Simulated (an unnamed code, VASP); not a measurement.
## One calculation of ZnSe, two programs

```xyz
2
Lattice="0.0000 2.7837 2.7837 2.7837 0.0000 2.7837 2.7837 2.7837 0.0000" Properties=species:S:1:pos:R:3 pbc="T T T"
Zn    0.0000    0.0000    0.0000
Se    1.3918    1.3918    1.3918
```

Alike in both runs: functional LDA; k mesh 8 × 8 × 8; occupations fermi-dirac, width 0.02 eV; no spin polarisation.

The unnamed code relaxed the structure, and its values are those at the end. VASP's run is a single point on that final structure, the one shown.

|  | VASP | unnamed code |
| --- | --- | --- |
| version | VASP 6.6.1 | unnamed code |
| potentials or method | VASP PAW LDA potentials, release 64 (Zn, Se), cutoff 520 eV | PAW plane waves |
| valence electrons in the cell | 18 | 28 |

|  | VASP | unnamed code | unnamed code less VASP |
| --- | --- | --- | --- |
| gap on the k mesh at the Fermi level (eV) | 1.29 | 1.25 | -0.044 |
| pressure (GPa) | 0.4 | 0.0 | -0.38 |

LDA's correlation is that of Perdew and Zunger in VASP and of Perdew and Wang (1992) in the unnamed code. VASP's potentials hold 18 valence electrons a cell and the unnamed code's 28, so a difference there can come from the potentials and not from the codes.

Time and hardware:

|  | unnamed code | VASP |
| --- | --- | --- |
| wall time | 6.3 s | not given |
| run on | 2 threads | 1 core |
| processor | Intel Xeon 6975P-C (Granite Rapids) | Intel Xeon Platinum 8488C (Sapphire Rapids) |
| launch command | `dft run input.yaml --threads 2 --pin off --max-ram 5632MiB --backend cpu --events-out ev --progress --plain --runs-dir out` | `mpirun -np 1 vasp_std > vasp.out` |

Each run was timed once on a host shared with other jobs, which can slow it. The unnamed code's time covers its whole relaxation, of 5 steps. The unnamed code was a development build. These times show the scale of the cost.
